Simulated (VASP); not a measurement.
Crystal: In2O3.

```
CELL_PARAMETERS angstrom
2.74350 1.58396 4.83667
-2.74350 1.58396 4.83667
0.00000 -3.16792 4.83667
ATOMIC_POSITIONS crystal
In 0.85731 0.85731 0.85731
In 0.64269 0.64269 0.64269
In 0.14269 0.14269 0.14269
In 0.35731 0.35731 0.35731
O 0.04800 0.75000 0.45200
O 0.75000 0.45200 0.04800
O 0.45200 0.04800 0.75000
O 0.95200 0.25000 0.54800
O 0.25000 0.54800 0.95200
O 0.54800 0.95200 0.25000
```

| Property | Result |
| --- | --- |
| Program | VASP 6.6.1 |
| Task | relaxation of cell and atoms |
| Functional | BLYP |
| Potentials or basis | VASP PAW PBE potentials, release 64 (In_d, O) |
| Cutoff | 600 eV |
| k mesh | 6 × 6 × 6 |
| Occupations | fermi-dirac, width 0.05 eV |
| Spin | no spin polarisation |

At the start: pressure 14.5 GPa; volume 12.61 Å³/atom.

Q: How do energy, volume and symmetry change on relaxing?

A: Over 10 steps the energy falls by 46.5 meV/atom and the volume is 13.73 Å³/atom (+8.8 %); space group R-3c (No. 167, to 0.1 Å) before and after.

The path:
| step | energy change (eV) | largest force (eV/Å) | pressure (GPa) | volume (Å³) |
| --- | --- | --- | --- | --- |
| 1 | 0.0000 | 0.1064 | 14.51 | 126.11 |
| 2 | -0.1251 | 0.1051 | -9.03 | 148.12 |
| 3 | -0.4626 | 0.0410 | -0.11 | 137.23 |
| 4 | -0.4626 | 0.0419 | 0.10 | 137.00 |
| 5 | -0.4643 | 0.0250 | 0.12 | 137.05 |
| 6 | -0.4649 | 0.0308 | 0.12 | 137.11 |
| 7 | -0.4649 | 0.0307 | 0.10 | 137.11 |
| 8 | -0.4651 | 0.0132 | -0.05 | 137.31 |
| 9 | -0.4651 | 0.0116 | -0.07 | 137.32 |
| 10 | -0.4652 | 0.0077 | -0.02 | 137.26 |

Final structure:
```xyz
10
Lattice="2.8184 1.6272 4.9883 -2.8184 1.6272 4.9883 0.0000 -3.2544 4.9883" Properties=species:S:1:pos:R:3 pbc="T T T"
In    0.0000    0.0000   12.8269
In    0.0000    0.0000    9.6203
In    0.0000    0.0000    2.1379
In    0.0000    0.0000    5.3445
O    -1.9818   -0.1782    6.2353
O     0.8366    1.8054    6.2353
O     1.1452   -1.6272    6.2353
O     1.9818    0.1782    8.7295
O    -0.8366   -1.8054    8.7295
O    -1.1452    1.6272    8.7295
```

Caveat: the PAW data sets were made with another functional, which shifts forces and pressure a little.

The BLYP cell relaxation behind this (10 atoms in its input) took 16 min of wall time on one MPI rank of Intel Xeon 6975P-C (Granite Rapids). Launch command: `mpirun -np 1 vasp_std > vasp.out`. The host was shared with other jobs, which can slow a run.
